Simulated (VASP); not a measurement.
# Ir3S in VASP: single point with PBE

Aim: the single point of Ir3S with PBE.

Everything below comes from runs of VASP 6.6.1. Logs are shortened: lines on timing, memory, paths and dates and some standing lists are left out, and cuts for length are marked.

### Step 1. The cell of the first run

The cell holds a slab with vacuum, 4 atoms: a = 2.737 Å, b = 2.737 Å, c = 19.843 Å, α = 90.00°, β = 90.00°, γ = 120.00°.

### Step 2. Single point, PBE

INCAR

```
  ALGO = Normal
  DIPOL = 0.5 0.5 0.367
  EDIFF = 1E-6
  ENCUT = 400
  GGA = PE
  GGA_COMPAT = F
  IDIPOL = 3
  ISIF = 2
  ISMEAR = 0
  LASPH = T
  LCHARG = F
  LDIPOL = T
  LREAL = F
  LWAVE = F
  NBANDS = 24
  NELM = 120
  NELMDL = -8
  PREC = Accurate
  SIGMA = 0.1
```

KPOINTS

```
k-points
0
Gamma
  12 12 1
```

POSCAR

```
Ir3S
1.0
    2.7367600872      0.0000000000      0.0000000000
   -1.3683800436      2.3701037596      0.0000000000
    0.0000000000      0.0000000000     19.8425800674
Ir S
3 1
Direct
    0.6666666667      0.3333333333      0.2015866881
    0.3333333333      0.6666666667      0.3110139949
    0.0000000000      0.0000000000      0.4204382716
    0.0000000000      0.1666666667      0.5330510845
```

Potentials or basis: VASP PAW PBE potentials, release 64 (Ir, S).

Run with:

```console
$ cat potpaw_PBE.64/Ir/POTCAR potpaw_PBE.64/S/POTCAR > POTCAR
$ mpirun -np 1 vasp_std > vasp.out
```

OUTCAR:

```text
EDIFF = 1E-6
   ENCUT = 400
   GGA = PE
   ISIF = 2
   ISMEAR = 0
   LASPH = T
   LREAL = F
   NELM = 120
   NELMDL = -8
   PREC = Accurate

 ion  position               nearest neighbor table
   1  0.667  0.333  0.202-   2 2.69   2 2.69   2 2.69
   2  0.333  0.667  0.311-   3 2.69   3 2.69   3 2.69   1 2.69   1 2.69   1 2.69
   3  0.000  0.000  0.420-   4 2.28   2 2.69   2 2.69   2 2.69
   4  0.000  0.167  0.533-   3 2.28

  LATTYP: Found a hexagonal cell.
 ALAT       =     2.7367600872
 C/A-ratio  =     7.2503907669

  Lattice vectors:

 A1 = (   2.7367600872,   0.0000000000,   0.0000000000)
 A2 = (  -1.3683800436,   2.3701037596,   0.0000000000)
 A3 = (   0.0000000000,   0.0000000000,  19.8425800674)

Analysis of symmetry for initial positions (statically):
=====================================================================
 Subroutine PRICEL returns:
 Original cell was already a primitive cell.

 Routine SETGRP: Setting up the symmetry group for a
 hexagonal supercell.

 Subroutine GETGRP returns: Found  1 space group operations
 (whereof  1 operations were pure point group operations)
 out of a pool of 24 trial point group operations.

The static configuration has the point symmetry C_1 .

Analysis of symmetry for dynamics (positions and initial velocities):
=====================================================================
 Subroutine PRICEL returns:
 Original cell was already a primitive cell.

 Routine SETGRP: Setting up the symmetry group for a
 hexagonal supercell.

 Subroutine GETGRP returns: Found  1 space group operations
 (whereof  1 operations were pure point group operations)
 out of a pool of 24 trial point group operations.

The dynamic configuration has the point symmetry C_1 .

 Subroutine INISYM returns: Found  1 space group operations
 (whereof  1 operations are pure point group operations),
 and found     1 'primitive' translations

----------------------------------------------------------------------------------------

                                     Primitive cell

  volume of cell :     128.7070

  direct lattice vectors                    reciprocal lattice vectors
     2.736760087  0.000000000  0.000000000     0.365395566  0.210961228  0.000000000
    -1.368380044  2.370103760  0.000000000     0.000000000  0.421922456  0.000000000
     0.000000000  0.000000000 19.842580067     0.000000000  0.000000000  0.050396672

  length of vectors
     2.736760087  2.736760087 19.842580067     0.421922456  0.421922456  0.050396672

[... 92 lines left out ...]
   POTIM  = 0.5000    time-step for ionic-motion
   TEBEG  =    0.0;   TEEND  =   0.0 temperature during run
   PSTRESS=    0.0 pullay stress
   NELECT =      33.0000    total number of electrons
   NUPDOWN=      -1.0000    fix difference up-down
   EMIN   =  10.00;   EMAX   =-10.00  energy-range for DOS
   EFERMI =   0.00;   METHOD = LEGACY
   ISMEAR =     0;   SIGMA  =   0.10  broadening in eV -4-tet -1-fermi 0-gaus
   EFERMI_NEDOS =   21; number of points for ismear=-14 and -15
   IALGO  =     38    algorithm
   IMIX   =      4    mixing-type and parameters
     AMIX     =   0.40;   BMIX     =  1.00
     AMIX_MAG =   1.60;   BMIX_MAG =  1.00
  volume/ion in A,a.u.               =      32.18       217.14
  Fermi-wavevector in a.u.,A,eV,Ry     =   1.040029  1.965370 14.716879  1.081660
  Thomas-Fermi vector in A             =   2.174586
   LORBIT       =      0    0 simple, 1 ext, 2 COOP (PROOUT), +10 PAW based schemes
   GGA     = PE    functional components
   LHFCALC =     F    Hartree Fock is set to
   AEXX    =    0.0000 exact exchange contribution
   IVDW    =     0    specifies the selected vdW correction
   LEPSILON=     F    determine dielectric tensor
   LRPA    =     F    only Hartree local field effects (RPA)
 non-spin polarized calculation
 Gauss-broadening in eV      SIGMA  =   0.10
  energy-cutoff  :      400.00
  volume of cell :      128.71
 maximum number of plane-waves:      2385
 NGX is ok and might be reduce to    18
   NGX =  9   NGY =  9   NGZ = 65

 dipolmoment           0.000000      0.000000      0.033219 electrons x Angstroem

 number of electron      33.0000006 magnetization

 dipolmoment           0.000000      0.000000     -0.026404 electrons x Angstroem

 Free energy of the ion-electron system (eV)
  ---------------------------------------------------
  ext. energy  EPLUGINS =         0.00000000
  ---------------------------------------------------
  free energy    TOTEN  =       -29.11639756 eV

  energy without entropy =      -29.09947652  energy(sigma->0) =      -29.10793704

 E-fermi :   1.4936     XC(G=0):  -6.7811

 val. band max:        1.4795969462   @ k =  -0.2500   0.5000   0.0000
 cond. band min:       1.4991849694   @ k =  -0.3333   0.1667   0.0000
 fundamental gap:      0.0195880232
 Fermi energy:         1.4936295861

 k-point     1 :       0.0000    0.0000    0.0000
  band No.  band energies     occupation
      1     -14.3502      2.00000
      2      -8.6141      2.00000
      3      -6.6781      2.00000
      4      -6.1675      2.00000
      5      -4.4066      2.00000
      6      -2.2672      2.00000
[... 637 lines left out ...]
     23       6.7557      0.00000
     24       7.6746      0.00000

 [... further k-points ...]

------------------------ aborting loop because EDIFF is reached ----------------------------------------

 vacuum level on the upper side and lower side of the slab       (xc-potential included)        -0.520         0.130

  FORCE on cell =-STRESS in cart. coord.  units (eV):
  Direction    XX          YY          ZZ          XY          YZ          ZX
  --------------------------------------------------------------------------------------
  -------------------------------------------------------------------------------------
  Total       -0.1849189     -0.3412512      1.5600570      0.1847420     -1.2371051      0.8309097
  in kB       -2.3019175     -4.2479808     19.4199819      2.2997151    -15.3997957     10.3433723
  external PRESSURE =       4.2900279 kB  Pullay stress =       0.0000000 kB

 VOLUME and BASIS-vectors are now :
 -----------------------------------------------------------------------------
  energy-cutoff  :      400.00
  volume of cell :      128.71
      direct lattice vectors                 reciprocal lattice vectors
     2.736760087  0.000000000  0.000000000     0.365395566  0.210961228  0.000000000
    -1.368380044  2.370103760  0.000000000     0.000000000  0.421922456  0.000000000
     0.000000000  0.000000000 19.842580067     0.000000000  0.000000000  0.050396672

 POSITION                                       TOTAL-FORCE (eV/Angst)
 -----------------------------------------------------------------------------------
      1.36838      0.79003      4.00000         0.048889     -0.077813     -0.258472
     -0.00000      1.58007      6.17132        -0.046056     -0.012905     -0.160160
      0.00000      0.00000      8.34258        -0.424860      0.807957      0.375024
     -0.22806      0.39502     10.57711         0.422027     -0.717238      0.043608
 -----------------------------------------------------------------------------------
    total drift:                               -0.000026      0.000050      0.000002

  FREE ENERGIE OF THE ION-ELECTRON SYSTEM (eV)
  ---------------------------------------------------
  free  energy   TOTEN  =       -29.1163975630 eV

  energy  without entropy=      -29.0994765163  energy(sigma->0) =      -29.10793704

 vacuum level on the upper side and lower side of the slab         6.130         6.794
```

OSZICAR:

```text
N       E                     dE             d eps       ncg     rms          rms(c)
DAV:   1     0.265487004006E+03    0.26549E+03   -0.11606E+04  3552   0.954E+02
DAV:   2    -0.105583141462E+02   -0.27605E+03   -0.24718E+03  3776   0.322E+02
DAV:   3    -0.304153443439E+02   -0.19857E+02   -0.18390E+02  4608   0.837E+01
[... 25 lines left out ...]
DAV:  29    -0.291163871942E+02   -0.55695E-05   -0.11901E-06  3128   0.685E-03    0.560E-03
DAV:  30    -0.291163905372E+02   -0.33430E-05   -0.31773E-07  2688   0.547E-03    0.423E-03
DAV:  31    -0.291163942422E+02   -0.37051E-05   -0.18941E-07  2728   0.264E-03    0.184E-03
DAV:  32    -0.291163970499E+02   -0.28077E-05   -0.27366E-07  2816   0.265E-03    0.165E-03
DAV:  33    -0.291163975630E+02   -0.51305E-06   -0.45082E-08  2992   0.154E-03
   1 F= -.29116398E+02 E0= -.29107937E+02  d E =-.169210E-01
```

stdout:

```text
POSCAR found type information on POSCAR IrS
 POSCAR found :  2 types and       4 ions
 scaLAPACK will be used
 LDA part: xc-table for (Slater+PW92), standard interpolation
 POSCAR, INCAR and KPOINTS ok, starting setup
 FFT: planning ... GRIDC
 FFT: planning ... GRID_SOFT
 FFT: planning ... GRID
 WAVECAR not read
 entering main loop
```

Run time: 3.9 min. Hardware: 1 thread of Intel Xeon 8481C, shared host; peak memory 0.29 GiB.

What came out:

* Free energy: -29.1164 eV
* Largest force: 0.987 eV/Å
* Band gap on the k mesh: zero (an odd number of electrons rules out a gap without spin polarisation)

Forces on the atoms (eV/Å):
```
Ir   0.049 -0.078 -0.258
Ir  -0.046 -0.013 -0.160
Ir  -0.425  0.808  0.375
S    0.422 -0.717  0.044
```

Caveat: spin-orbit coupling is left out, which moves the levels of the heavy elements.
